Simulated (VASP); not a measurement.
# CmCrGe (P-6m2) in VASP: relaxation of shape and atoms at fixed volume with PBEsol

Aim: the relaxation of shape and atoms at fixed volume of CmCrGe with PBEsol.

Program: VASP 6.6.1. These are calculated values, not measurements. Logs are shortened: lines on timing, memory, paths and dates and some standing lists are left out, and cuts for length are marked.

### 1 The cell of the first run

It takes space group P-6m2 (No. 187, hexagonal). The conventional cell has a = 4.291 Å, b = 4.291 Å, c = 3.733 Å, α = 90.00°, β = 90.00°, γ = 120.00°. Cm (site symmetry -6m2) has 6 Cr at 3.10 Å and 6 Ge at 3.10 Å and 2 Cm at 3.73 Å within 4.1 Å. Within 3.3 Å of Cr (site symmetry -6m2) lie 3 Ge at 2.48 Å and 6 Cm at 3.10 Å. Within 3.3 Å of Ge (site symmetry -6m2) lie 3 Cr at 2.48 Å and 6 Cm at 3.10 Å.

### 2 Relaxation of shape and atoms at fixed volume, PBEsol, collinear spin, ferrimagnetic start

File INCAR:

```
SYSTEM = CmCrGe
PREC = Accurate
ENCUT = 600
EDIFF = 1E-6
ISMEAR = 0
SIGMA = 0.05
LREAL = .FALSE.
LASPH = .TRUE.
NELM = 150
ALGO = Normal
ISIF = 4
LWAVE = .FALSE.
LCHARG = .FALSE.
ISPIN = 2
MAGMOM = 7.31 -3.06 0
LORBIT = 11
LMAXMIX = 6
GGA = PS
IBRION = 2
NSW = 60
EDIFFG = -0.01
```

File KPOINTS:

```
regular mesh
0
G
  8 8 8
  0 0 0
```

File POSCAR:

```
CmCrGe
1.0
    4.2909734676      0.0000000001      0.0000000000
   -2.1454867339      3.7160920299      0.0000000000
    0.0000000000      0.0000000000      3.7328089811
Cm Cr Ge
1 1 1
Direct
    0.0000000000      0.0000000000      0.0000000000
    0.6666666667      0.3333333333      0.5000000000
    0.3333333333      0.6666666667      0.5000000000
```

Potentials or basis: VASP PAW PBE potentials, release 64 (Cm, Cr_pv, Ge_d).

The run is started by

```
cat potpaw_PBE.64/Cm/POTCAR potpaw_PBE.64/Cr_pv/POTCAR potpaw_PBE.64/Ge_d/POTCAR > POTCAR
mpirun -np 1 vasp_std > vasp.out
```

OUTCAR:

```text
SYSTEM = CmCrGe
   PREC = Accurate
   ENCUT = 600
   EDIFF = 1E-6
   ISMEAR = 0
   LREAL = .FALSE.
   LASPH = .TRUE.
   NELM = 150
   ISIF = 4
   ISPIN = 2
   LORBIT = 11
   GGA = PS
   IBRION = 2
   NSW = 60
   EDIFFG = -0.01

 ion  position               nearest neighbor table
   1  0.000  0.000  0.000-   2 3.10   3 3.10   2 3.10   3 3.10   2 3.10   2 3.10   3 3.10   3 3.10
                             2 3.10   2 3.10   3 3.10   3 3.10
   2  0.667  0.333  0.500-   3 2.48   3 2.48   3 2.48   1 3.10   1 3.10   1 3.10   1 3.10   1 3.10
                             1 3.10
   3  0.333  0.667  0.500-   2 2.48   2 2.48   2 2.48   1 3.10   1 3.10   1 3.10   1 3.10   1 3.10
                             1 3.10

  LATTYP: Found a hexagonal cell.
 ALAT       =     4.2909734676
 C/A-ratio  =     0.8699212450

  Lattice vectors:

 A1 = (   4.2909734676,   0.0000000001,   0.0000000000)
 A2 = (  -2.1454867339,   3.7160920299,   0.0000000000)
 A3 = (   0.0000000000,   0.0000000000,   3.7328089811)

Analysis of symmetry for initial positions (statically):
=====================================================================
 Subroutine PRICEL returns:
 Original cell was already a primitive cell.

 Routine SETGRP: Setting up the symmetry group for a
 hexagonal supercell.

 Subroutine GETGRP returns: Found 12 space group operations
 (whereof 12 operations were pure point group operations)
 out of a pool of 24 trial point group operations.

The static configuration has the point symmetry D_3h.

Analysis of symmetry for dynamics (positions and initial velocities):
=====================================================================
 Subroutine PRICEL returns:
 Original cell was already a primitive cell.

 Routine SETGRP: Setting up the symmetry group for a
 hexagonal supercell.

 Subroutine GETGRP returns: Found 12 space group operations
 (whereof 12 operations were pure point group operations)
 out of a pool of 24 trial point group operations.

The dynamic configuration has the point symmetry D_3h.

Analysis of structural, dynamic, and magnetic symmetry:
=====================================================================
 Subroutine PRICEL returns:
 Original cell was already a primitive cell.

 Routine SETGRP: Setting up the symmetry group for a
 hexagonal supercell.

 Subroutine GETGRP returns: Found 12 space group operations
 (whereof 12 operations were pure point group operations)
 out of a pool of 24 trial point group operations.

The overall configuration has the point symmetry D_3h.

 Subroutine INISYM returns: Found 12 space group operations
 (whereof 12 operations are pure point group operations),
 and found     1 'primitive' translations

----------------------------------------------------------------------------------------

                                     Primitive cell

  volume of cell :      59.5221

  direct lattice vectors                    reciprocal lattice vectors
     4.290973468  0.000000000  0.000000000     0.233047351  0.134549951  0.000000000
    -2.145486734  3.716092030  0.000000000    -0.000000000  0.269099902  0.000000000
     0.000000000  0.000000000  3.732808981     0.000000000  0.000000000  0.267894769

  length of vectors
     4.290973468  4.290973468  3.732808981     0.269099902  0.269099902  0.267894769

  position of ions in fractional coordinates (direct lattice)
     0.000000000  0.000000000  0.000000000
     0.666666667  0.333333333  0.500000000
     0.333333333  0.666666667  0.500000000

  ion indices of the primitive-cell ions
   primitive index   ion index
                 1           1
                 2           2
                 3           3

----------------------------------------------------------------------------------------

 KPOINTS: regular mesh

Automatic generation of k-mesh.
 Grid dimensions read from file:
 generate k-points for:    8    8    8

 Generating k-lattice:

  Cartesian coordinates                     Fractional coordinates (reciprocal lattice)
     0.029130919  0.016818744  0.000000000     0.125000000  0.000000000  0.000000000
    -0.000000000  0.033637488  0.000000000    -0.000000000  0.125000000  0.000000000
     0.000000000  0.000000000  0.033486846     0.000000000  0.000000000  0.125000000

  Length of vectors
     0.033637488  0.033637488  0.033486846

  Shift w.r.t. Gamma in fractional coordinates (k-lattice)
     0.000000000  0.000000000  0.000000000

 Subroutine IBZKPT returns following result:
 ===========================================

 Found     50 irreducible k-points:

 Following reciprocal coordinates:
            Coordinates               Weight
  0.000000  0.000000  0.000000      1.000000
  0.125000  0.000000  0.000000      6.000000
  0.250000  0.000000  0.000000      6.000000
  0.375000 -0.000000  0.000000      6.000000
  0.500000  0.000000  0.000000      3.000000
  0.125000  0.125000  0.000000      6.000000
[... 16 lines left out ...]
  0.250000  0.000000  0.250000     12.000000
  0.375000 -0.000000  0.250000     12.000000
 [... further k-points ...]
   k-points           NKPTS =     50   k-points in BZ     NKDIM =     50   number of bands    NBANDS=     28
   number of dos      NEDOS =    301   number of ions     NIONS =      3
   total plane-waves  NPLWV =  38880
   dimension x,y,z NGX =    36 NGY =   36 NGZ =   30
   dimension x,y,z NGXF=    72 NGYF=   72 NGZF=   60
   ions per type =               1   1   1
   NGX,Y,Z   is equivalent  to a cutoff of  13.95, 13.95, 13.36 a.u.
   NGXF,Y,Z  is equivalent  to a cutoff of  27.90, 27.90, 26.72 a.u.
 SYSTEM =  CmCrGe
   PREC   = accura    normal or accurate (medium, high low for compatibility)
   ISTART =      0    job   : 0-new  1-cont  2-samecut
   ICHARG =      2    charge: 1-file 2-atom 10-const
   ISPIN  =      2    spin polarized calculation?
   LNONCOLLINEAR =      F non collinear calculations
   LSORBIT =      F    spin-orbit coupling
   LASPH  =      T    aspherical Exc in radial PAW
   ENCUT  =  600.0 eV  44.10 Ry    6.64 a.u.   8.57  8.57  7.46*2*pi/ulx,y,z
   NELM   =    150;   NELMIN=  2; NELMDL= -5     # of ELM steps
   EDIFF  = 0.1E-05   stopping-criterion for ELM
   LREAL  =      F    real-space projection
   EDIFFG = -.1E-01   stopping-criterion for IOM
   NSW    =     60    number of steps for IOM
   IBRION =      2    ionic relax: 0-MD 1-quasi-New 2-CG
   NFREE  =      1    steps in history (QN), initial steepest desc. (CG)
   ISIF   =      4    stress and relaxation
   ISYM   =      2    0-nonsym 1-usesym 2-fastsym
   POTIM  = 0.5000    time-step for ionic-motion
   TEBEG  =    0.0;   TEEND  =   0.0 temperature during run
   PSTRESS=    0.0 pullay stress
   NELECT =      44.0000    total number of electrons
   NUPDOWN=      -1.0000    fix difference up-down
   EMIN   =  10.00;   EMAX   =-10.00  energy-range for DOS
   EFERMI =   0.00;   METHOD = LEGACY
   ISMEAR =     0;   SIGMA  =   0.05  broadening in eV -4-tet -1-fermi 0-gaus
   EFERMI_NEDOS =   21; number of points for ismear=-14 and -15
   IALGO  =     38    algorithm
   IMIX   =      4    mixing-type and parameters
     AMIX     =   0.40;   BMIX     =  1.00
     AMIX_MAG =   1.60;   BMIX_MAG =  1.00
  volume/ion in A,a.u.               =      19.84       133.89
  Fermi-wavevector in a.u.,A,eV,Ry     =   1.480243  2.797254 29.811991  2.191120
  Thomas-Fermi vector in A             =   2.594301
   LORBIT       =     11    0 simple, 1 ext, 2 COOP (PROOUT), +10 PAW based schemes
   GGA     = PS    functional components
   LHFCALC =     F    Hartree Fock is set to
   AEXX    =    0.0000 exact exchange contribution
   IVDW    =     0    specifies the selected vdW correction
   LEPSILON=     F    determine dielectric tensor
   LRPA    =     F    only Hartree local field effects (RPA)
 conjugate gradient relaxation of ions
 spin polarized calculation
 Gauss-broadening in eV      SIGMA  =   0.05
  energy-cutoff  :      600.00
  volume of cell :       59.52
 maximum number of plane-waves:      2007
 NGX is ok and might be reduce to    36
   NGX = 17   NGY = 17   NGZ = 15

--------------------------------------- Ionic step        1  -------------------------------------------

 number of electron      44.0000015 magnetization       0.0645830

 number of electron      44.0000013 magnetization      -2.7908314

 Free energy of the ion-electron system (eV)
  ---------------------------------------------------
  ext. energy  EPLUGINS =         0.00000000
  ---------------------------------------------------
  free energy    TOTEN  =       -29.77774984 eV

  energy without entropy =      -29.76361741  energy(sigma->0) =      -29.77068362

------------------------ aborting loop because EDIFF is reached ----------------------------------------

  FORCE on cell =-STRESS in cart. coord.  units (eV):
  Direction    XX          YY          ZZ          XY          YZ          ZX
  --------------------------------------------------------------------------------------
  -------------------------------------------------------------------------------------
  Total       -2.1831818     -2.1831818     -2.8174732      0.0000000     -0.0000000     -0.0000000
  in kB      -58.7655001    -58.7655001    -75.8389507      0.0000000     -0.0000000     -0.0000000
  external PRESSURE =     -64.4566503 kB  Pullay stress =       0.0000000 kB

 VOLUME and BASIS-vectors are now :
 -----------------------------------------------------------------------------
  energy-cutoff  :      600.00
  volume of cell :       59.52
      direct lattice vectors                 reciprocal lattice vectors
     4.290973468  0.000000000  0.000000000     0.233047351  0.134549951  0.000000000
    -2.145486734  3.716092030  0.000000000    -0.000000000  0.269099902  0.000000000
     0.000000000  0.000000000  3.732808981     0.000000000  0.000000000  0.267894769
[... 75 lines left out ...]
 POSITION                                       TOTAL-FORCE (eV/Angst)
 -----------------------------------------------------------------------------------
      0.00000     -0.00000      3.67033        -0.000000      0.000000      0.000000
      2.16367      1.24920      1.83517         0.000000      0.000000      0.000000
     -0.00000      2.49839      1.83517         0.000000     -0.000000     -0.000000
 -----------------------------------------------------------------------------------
    total drift:                                0.000001     -0.000000     -0.000000

  FREE ENERGIE OF THE ION-ELECTRON SYSTEM (eV)
  ---------------------------------------------------
  free  energy   TOTEN  =       -29.7842011191 eV

  energy  without entropy=      -29.7704662208  energy(sigma->0) =      -29.77733367

--------------------------------------- Ionic step        4  -------------------------------------------

 number of electron      44.0000015 magnetization      -2.8555029

 Free energy of the ion-electron system (eV)
  ---------------------------------------------------
  ext. energy  EPLUGINS =         0.00000000
  ---------------------------------------------------
  free energy    TOTEN  =       -29.78447688 eV

  energy without entropy =      -29.77090347  energy(sigma->0) =      -29.77769017

 E-fermi :   8.6286     XC(G=0): -11.8657

 val. band max:        8.6267860538   @ k =   0.5000   0.0000   0.3750
 cond. band min:       8.6293005855   @ k =   0.1250   0.1250   0.2500
 fundamental gap:      0.0025145317
 Fermi energy:         8.6285815995

 spin component 1

 k-point     1 :       0.0000    0.0000    0.0000
  band No.  band energies     occupation
      1     -40.7971      1.00000
      2     -32.4926      1.00000
      3     -32.4926      1.00000
      4     -32.4326      1.00000
      5     -15.2013      1.00000
      6     -15.1687      1.00000
[... 20 lines left out ...]
     27      10.4043      0.00000
[... 712 lines left out ...]
     27       9.9416      0.00000
     28      10.6522      0.00000

 [... further k-points ...]

 spin component 2

 k-point     1 :       0.0000    0.0000    0.0000
  band No.  band energies     occupation
      1     -40.8229      1.00000
      2     -35.1044      1.00000
      3     -35.0601      1.00000
      4     -35.0601      1.00000
      5     -15.1804      1.00000
      6     -15.1495      1.00000
[... 20 lines left out ...]
     27       9.3688      0.00000
[... 736 lines left out ...]
 POSITION                                       TOTAL-FORCE (eV/Angst)
 -----------------------------------------------------------------------------------
      2.16793      3.75497     -0.00000         0.000000     -0.000000      0.000000
      2.16793      1.25166      1.82795         0.000000     -0.000000      0.000000
     -0.00000      2.50331      1.82795        -0.000000      0.000000     -0.000000
 -----------------------------------------------------------------------------------
    total drift:                                0.000001     -0.000000     -0.000000

  FREE ENERGIE OF THE ION-ELECTRON SYSTEM (eV)
  ---------------------------------------------------
  free  energy   TOTEN  =       -29.7844768797 eV

  energy  without entropy=      -29.7709034696  energy(sigma->0) =      -29.77769017

 reached required accuracy - stopping structural energy minimisation

 total charge

# of ion       s       p       d       f       tot
--------------------------------------------------
    1        2.176   6.204   0.743   7.181  16.303
    2        0.351   6.235   4.131   0.000  10.717
    3        1.133   1.299  10.023   0.000  12.455
--------------------------------------------------
tot          3.660  13.738  14.896   7.181  39.476

 magnetization (x)

# of ion       s       p       d       f       tot
--------------------------------------------------
    1        0.002  -0.015   0.005  -0.060  -0.068
    2       -0.027  -0.048  -2.594   0.000  -2.669
    3        0.012   0.093  -0.017   0.000   0.088
--------------------------------------------------
tot         -0.013   0.030  -2.606  -0.060  -2.649
```

Wall time 22 min (1 thread of Intel Xeon Platinum 8488C (Sapphire Rapids), shared host); peak memory 0.38 GiB.

What came out:

| Property | Result |
| --- | --- |
| Free energy | -29.7845 eV |
| Energy gained by relaxing | 2.2 meV/atom |
| Ionic steps | 4 |
| Pressure after relaxing | -7.3 GPa |
| Net moment | -2.86 μB per cell |
| Site moments | Cm -0.07; Cr -2.67; Ge +0.09 μB |
| Valence electrons inside the program's atomic spheres | Cm 16.30; Cr 10.72; Ge 12.46 |

The path:
```csv
step,energy change (eV),largest force (eV/Å),pressure (GPa),volume (Å³)
1,0.0000,0.0000,-6.45,59.52
2,-0.0036,0.0000,-6.93,59.52
3,-0.0065,0.0000,-7.21,59.52
4,-0.0067,0.0000,-7.34,59.52
```

Final structure:
```cif
data_structure
_symmetry_space_group_name_H-M 'P 1'
_symmetry_Int_Tables_number 1
_cell_length_a 4.3359
_cell_length_b 4.3359
_cell_length_c 3.6559
_cell_angle_alpha 90.000
_cell_angle_beta 90.000
_cell_angle_gamma 120.000
_cell_volume 59.52
loop_
_atom_site_label
_atom_site_type_symbol
_atom_site_fract_x
_atom_site_fract_y
_atom_site_fract_z
_atom_site_occupancy
Cm1 Cm 0.00000 0.00000 0.00000 1
Cr1 Cr 0.66667 0.33333 0.50000 1
Ge1 Ge 0.33333 0.66667 0.50000 1
```

Levels at points of the mesh, in eV from the Fermi level:
Spin up:
```csv
k point,band 19,band 20,band 21,band 22,band 23,band 24
"(0.00, 0.00, 0.00)",-0.52,-0.24,-0.15,-0.15,0.08,1.53
"(0.50, 0.00, 0.00)",-0.61,-0.02,0.10,0.30,0.34,0.77
"(0.00, 0.00, 0.50)",-0.40,-0.21,-0.21,-0.03,-0.03,0.09
"(0.50, 0.00, 0.50)",-0.40,-0.07,0.01,0.23,0.32,0.72
```
Spin down:
| k point | band 20 | band 21 | band 22 | band 23 | band 24 | band 25 | band 26 | band 27 | band 28 |
| --- | --- | --- | --- | --- | --- | --- | --- | --- | --- |
| (0.00, 0.00, 0.00) | -0.82 | -0.03 | -0.03 | 0.09 | 0.09 | 0.52 | 0.74 | 0.74 | 0.97 |
| (0.50, 0.00, 0.00) | -0.60 | -0.57 | -0.39 | -0.30 | -0.13 | 0.32 | 0.41 | 1.36 | 1.46 |
| (0.00, 0.00, 0.50) | -0.93 | -0.62 | -0.62 | 0.00 | 0.53 | 0.57 | 0.57 | 2.58 | 2.58 |
| (0.50, 0.00, 0.50) | -0.89 | -0.80 | -0.33 | -0.14 | -0.06 | 0.08 | 0.27 | 0.41 | 0.59 |

Caveat: the magnetic or orbital state may not be the lowest; the PAW data sets were made with another functional, which shifts forces and pressure a little; spin-orbit coupling is left out, which moves the levels of the heavy elements.
